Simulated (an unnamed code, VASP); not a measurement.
**Two plane-wave programs on CuPd2F**

```
CELL_PARAMETERS angstrom
-2.42557 -2.42557 2.64726
2.42557 -2.42557 2.64726
0.00000 4.85114 5.29453
ATOMIC_POSITIONS crystal
Cu 0.00000 0.00000 0.00000
Cu 0.50000 0.50000 0.50000
Pd 0.75000 0.75000 0.25000
Pd 0.25000 0.25000 0.75000
Pd 0.50000 0.50000 0.00000
Pd 0.00000 0.00000 0.50000
F 0.25000 0.25000 0.25000
F 0.75000 0.75000 0.75000
```

Alike in both runs: task single point; functional PBE; k mesh 6 × 6 × 4; occupations gaussian, width 0.2 eV; no spin polarisation.

|  | VASP | unnamed code |
| --- | --- | --- |
| version | VASP 6.6.1 | unnamed code |
| potentials or method | VASP PAW PBE potentials, release 64 (Cu, Pd, F) | scalar-relativistic, plane waves, PAW |
| plane-wave cutoff (eV) | 600 | 420 |
| valence electrons in the cell | 76 | 124 |

```tsv
	VASP	unnamed code	unnamed code less VASP
gap on the k mesh at the Fermi level (eV)	none	none	-
pressure (GPa)	-0.1	0.1	+0.21
traceless stress, the component that is largest in VASP (GPa)	-0.21	-0.05	+0.154
```

A gap of «none» marks a metal or a gap that the smearing closes. With one functional, cell and mesh, what is left measures potentials, basis and numerics. VASP's potentials hold 76 valence electrons a cell and the unnamed code's 124, so a difference there can come from the potentials and not from the codes.

How long it took:

- unnamed code: 21 s of wall time on 1 thread of an Intel Xeon Platinum 8259CL (Skylake/Cascade Lake), started by `dft run input.yaml --threads 1 --pin off --max-ram 2560MiB --backend cpu --events-out ev --progress --plain --runs-dir out`.

Each run was timed once on a host shared with other jobs, which can slow it. A time includes anything else that the run computed. The unnamed code was a development build.
